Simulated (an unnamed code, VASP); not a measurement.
## Two plane-wave programs on Si16B

INCAR

```
PREC = Accurate ; ENCUT = 520
EDIFF = 1E-6 ; ISMEAR = -1
SIGMA = 0.02 ; LREAL = Auto
LASPH = True ; NELM = 150
ALGO = Normal ; ISIF = 2
LWAVE = False ; LCHARG = False
ISPIN = 2 ; MAGMOM = 0 0 0 0 0 0 0 0 0 0 0 0 0 0 0 0 1
LORBIT = 11 ; GGA = PE
IBRION = 2 ; NSW = 45
EDIFFG = -0.08 ; KPAR = 2
```

KPOINTS

```
Automatic mesh
0
Gamma
  2 2 2
```

File POSCAR:

```
Si16B
1.0
    0.0000000000      5.4300000000      5.4300000000
    5.4300000000      0.0000000000      5.4300000000
    5.4300000000      5.4300000000      0.0000000000
Si B
16 1
Direct
    0.0000000000      0.0000000000      0.0000000000
    0.1250000000      0.1250000000      0.1250000000
    0.0000000000      0.0000000000      0.5000000000
    0.1250000000      0.1250000000      0.6250000000
    0.0000000000      0.5000000000      0.0000000000
    0.1250000000      0.6250000000      0.1250000000
    0.0000000000      0.5000000000      0.5000000000
    0.1250000000      0.6250000000      0.6250000000
    0.5000000000      0.0000000000      0.0000000000
    0.6250000000      0.1250000000      0.1250000000
    0.5000000000      0.0000000000      0.5000000000
    0.6250000000      0.1250000000      0.6250000000
    0.5000000000      0.5000000000      0.0000000000
    0.6250000000      0.6250000000      0.1250000000
    0.5000000000      0.5000000000      0.5000000000
    0.6250000000      0.6250000000      0.6250000000
    0.8952407000      0.3775227000      0.8565958000
```

Input for the unnamed code:

```yaml
accuracy: low
crystal:
  lattice:
    - [0.0, 5.43, 5.43]
    - [5.43, 0.0, 5.43]
    - [5.43, 5.43, 0.0]
  atoms:
    - { symbol: Si, position: [0.0, 0.0, 0.0] }
    - { symbol: Si, position: [0.125, 0.125, 0.125] }
    - { symbol: Si, position: [0.0, 0.0, 0.5] }
    - { symbol: Si, position: [0.125, 0.125, 0.625] }
    - { symbol: Si, position: [0.0, 0.5, 0.0] }
    - { symbol: Si, position: [0.125, 0.625, 0.125] }
    - { symbol: Si, position: [0.0, 0.5, 0.5] }
    - { symbol: Si, position: [0.125, 0.625, 0.625] }
    - { symbol: Si, position: [0.5, 0.0, 0.0] }
    - { symbol: Si, position: [0.625, 0.125, 0.125] }
    - { symbol: Si, position: [0.5, 0.0, 0.5] }
    - { symbol: Si, position: [0.625, 0.125, 0.625] }
    - { symbol: Si, position: [0.5, 0.5, 0.0] }
    - { symbol: Si, position: [0.625, 0.625, 0.125] }
    - { symbol: Si, position: [0.5, 0.5, 0.5] }
    - { symbol: Si, position: [0.625, 0.625, 0.625] }
    - { symbol: B, position: [0.8952407, 0.3775227, 0.8565958], spin: 1.0 }
magnetization:
  spin_polarized: true
basis:
  ecutwfc: 420.0
kpoints:
  mp_grid: { grid: [2, 2, 2] }
hamiltonian:
  xc: pbe
  pseudopotentials: { kind: paw, paw: { folder: soft_1 } }
scf:
  occupations: { method: fermi_dirac, width: 0.02 }
  lower_state_search: "off"
relax:
  f_tol: 0.08
  max_steps: 25
  adjacent_minimum: "off"
```

Alike in both runs: task relaxation of the atoms; functional PBE; k mesh 2 × 2 × 2; occupations fermi-dirac, width 0.02 eV; collinear spin.

|  | VASP | unnamed code |
| --- | --- | --- |
| version | VASP 6.6.1 | unnamed code |
| potentials or method | VASP PAW PBE potentials, release 64 (Si, B) | scalar-relativistic, plane waves, PAW |
| plane-wave cutoff (eV) | 520 | 420 |
| valence electrons in the cell | 67 | 67 |

```csv
,VASP,unnamed code,unnamed code less VASP
net moment per atom (μB),0.00,0.00,0.000
```

The unnamed code's warnings: filled band counts differ across k points, seeded moment not kept.

The k mesh is coarse, so the values compare programs but aren't converged.

Cost of the runs:

- unnamed code: 167 s of wall time on 1 thread of an Arm Neoverse V1, started by `dft run input.yaml --threads 1 --pin off --max-ram 3072MiB --backend cpu --events-out ev --progress --plain --runs-dir out`.

Each run was timed once on a host shared with other jobs, which can slow it. The unnamed code's time covers its whole relaxation, of 10 steps. The unnamed code was a development build.
